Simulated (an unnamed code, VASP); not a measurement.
**One calculation of TaN, two programs**

```
Ta N
1.0
     5.18500    0.07777    0.07777
    -2.52514    4.45145    0.02847
     0.04362    0.04362    2.90800
Ta N
3 3
Direct
  0.00000 0.00000 0.00000
  0.33333 0.66667 0.50000
  0.66667 0.33333 0.50000
  0.50000 0.00000 0.00000
  0.50000 0.50000 0.00000
  0.00000 0.50000 0.00000
```

Change from the starting cell: equal xy, yz and zx shear strains of +3 %, PAW files.

Alike in both runs: task electric field gradients; functional LDA; k mesh 5 × 5 × 8; occupations fermi-dirac, width 0.03 eV; no spin polarisation.

|  | VASP | unnamed code |
| --- | --- | --- |
| version | VASP 6.6.1 | unnamed code |
| potentials or method | VASP PAW LDA potentials, release 64 (Ta_sv_GW, N) | PAW with the unnamed code's default frozen-core files, scalar-relativistic |
| plane-wave cutoff (eV) | 520 | 420 |
| valence electrons in the cell | 54 | 54 |

The unnamed code gave:

- rms of the force components (eV/Å): 0.105
- size of Vzz on the site where it differs most (V/Å²): 452.6

**Question.** What did VASP give for the same quantities?

**Answer.** rms of the force components (eV/Å): 0.108; size of Vzz on the site where it differs most (V/Å²): 406.4.

LDA's correlation is that of Perdew and Zunger in VASP and of Perdew and Wang (1992) in the unnamed code. Atom by atom the forces differ by 0.002 eV/Å (rms over components).

Neither program's run includes spin-orbit coupling.

How long it took:

|  | VASP | unnamed code |
| --- | --- | --- |
| wall time | not given | 14 s |
| run on | 1 core | 2 threads |
| processor | Intel Xeon Platinum 8375C (Ice Lake) | Intel Xeon Platinum 8375C (Ice Lake) |
| launch command | `mpirun -np 1 vasp_std > vasp.out` | `dft run input.yaml --threads 2 --pin off --max-ram 8192MiB --backend cpu --events-out ev --progress --plain --runs-dir out` |

Each run was timed once on a host shared with other jobs, which can slow it. A time includes anything else that the run computed. The unnamed code was a development build.
